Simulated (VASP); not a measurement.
## RaSi: single point with PBEsol

The system is RaSi.

```
Ra Si
1.0
     0.00000    3.39666    3.39666
     3.39666    0.00000    3.39666
     3.39666    3.39666    0.00000
Ra Si
1 1
Direct
  0.50000 0.50000 0.50000
  0.00000 0.00000 0.00000
```

```
Program             : VASP 6.6.1
Task                : single point
Functional          : PBEsol
Potentials or basis : VASP PAW PBE potentials, release 64 (Ra_sv, Si)
Cutoff              : 520 eV
k mesh              : 8 × 8 × 8
Occupations         : gaussian, width 0.05 eV
Spin                : no spin polarisation
```

| Item | Value |
| --- | --- |
| Pressure | 0.6 GPa |
| Band gap on the k mesh | zero (bands 7 and 8 overlap by 1.48 eV) |

Levels at points of the mesh, in eV from the Fermi level:
```tsv
k point	band 3	band 4	band 5	band 6	band 7	band 8	band 9	band 10	band 11	band 12
(0.00, 0.00, 0.00)	-10.83	-10.83	-6.97	0.99	0.99	0.99	2.54	2.54	2.54	3.25
(0.50, 0.00, 0.00)	-10.88	-10.88	-5.39	-2.14	-0.49	-0.49	3.75	5.20	5.47	5.47
(0.50, 0.50, 0.00)	-11.02	-11.02	-6.42	0.04	0.75	0.75	0.77	4.32	4.76	6.67
```

Wall time 16 s on 1 thread of Intel(R) Xeon(R) 6975P-C (Granite Rapids), with other jobs on the host, peak memory 0.23 GiB.

Caveat: the PAW data sets were made with another functional, which shifts forces and pressure a little; spin-orbit coupling is left out, which moves the levels of the heavy elements.
